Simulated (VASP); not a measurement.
Crystal: MnS.

```
CELL_PARAMETERS angstrom
0.00000 2.63877 2.63877
2.63877 0.00000 2.63877
2.63877 2.63877 0.00000
ATOMIC_POSITIONS crystal
Mn 0.00000 0.00000 0.00000
S 0.50000 0.50000 0.50000
```

Base run:

| Quantity | Value |
| --- | --- |
| Program | VASP 6.6.1 |
| Functional | r2SCAN |
| Dispersion | D4 |
| Potentials or basis | VASP PAW PBE potentials, release 64 (Mn_pv, S) |
| Cutoff | 520 eV |
| k mesh | 9 × 9 × 9 |
| Occupations | fermi-dirac, width 0.05 eV |
| Spin | collinear spin, ferromagnetic start |
| Starting moments | [4.0, 0.0] μB |

Its results: band gap on the k mesh 0.19 eV (least direct gap 2.02 eV); pressure -3.6 GPa; net moment 4.99 μB per cell; site moments Mn +4.52; S +0.13 μB.

The run is repeated on the same cell with these changes: dispersion from D4 to none. What comes out?

Band gap on the k mesh 0.19 eV (least direct gap 2.02 eV); pressure -2.6 GPa; net moment 4.99 μB per cell; site moments Mn +4.52; S +0.13 μB.

Dispersion adds attraction, which lowers the pressure at fixed volume and, as a term added to the energy, leaves the levels alone.

Caveats: the PAW data sets were made with another functional, which shifts forces and pressure a little; an odd mesh through Γ misses points on the zone boundary, where band edges can lie; a cell with one magnetic atom can't hold antiferromagnetic order, which such compounds often take; the cell stands under tension (at least some runs).

Wall time of the runs with 2 atoms in the input: r2SCAN+D4 single point, 2 min on one MPI rank of Intel Xeon Platinum 8488C (Sapphire Rapids); r2SCAN single point, 3.8 min on one MPI rank of virtual AMD Turin. Launch command: `mpirun -np 1 vasp_std > vasp.out`. Each time covers all that its run computed. The hosts were shared with other jobs.
